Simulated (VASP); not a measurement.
Runs of VASP 6.6.1 on Ge. The structure is that of space group Fd-3m (No. 227), or close to it. The cells are those of the table. 

```csv
task,level,cell,cutoff (eV),smearing,gap on the mesh (eV),pressure (GPa)
single point,PBE,"a = 4.154 Å, angles 60.0°, 2 atoms",520,fermi-dirac 0.05 eV,none,-3.0
electric field gradients,revPBE,"a = 4.154 Å, angles 60.0°, 2 atoms",520,methfessel-paxton 0.025 eV,none,-2.0
relaxation of cell and atoms,PBE,"relaxed from a = 4.094 Å, angles 60.0°, 2 atoms",600,fermi-dirac 0.05 eV,none,0.0
electric field gradients,PBE,"a = 4.033 Å, angles 60.0°, 2 atoms",520,fermi-dirac 0.05 eV,none,(a)
electric field gradients,PBE,"a = 4.154 Å, angles 60.0°, 2 atoms",520,fermi-dirac 0.05 eV,none,-3.0
electric field gradients,PBE,"a = 4.074 Å, angles 60.0°, 2 atoms",520,tetrahedron,none,-0.1
electric field gradients,PBE,"a = 4.114 Å, angles 60.0°, 2 atoms",520,fermi-dirac 0.05 eV,none,-1.7
electric field gradients,PBE,"a = 4.074 Å, angles 60.0°, 2 atoms",520,fermi-dirac 0.05 eV,none,0.0
```

Alike in all rows: potentials or basis VASP PAW PBE potentials, release 64 (Ge_d); no spin polarisation; k mesh 11 × 11 × 11.

Estimate the missing entries.

(a) 1.9.

Caveats: the PAW data sets were made with another functional, which shifts forces and pressure a little (some runs); tetrahedron occupations give inexact forces and stress in metals (some runs).

A k mesh can miss the band edges, and the runs leave out spin-orbit coupling on Ge.

A gap of «none» marks levels without a gap at the run's occupations.

Time and hardware: 8 timed runs behind this (inputs of 2 atoms) took 18 to 73 s of wall time each (median 23 s), on one MPI rank of Intel Xeon 6975P-C (Granite Rapids). Among them: PBE single point, 21 s; PBE cell relaxation, 73 s. Launch command: `mpirun -np 1 vasp_std > vasp.out`. The times give a sense of scale, and aren't a controlled comparison. The hosts were shared with other jobs.
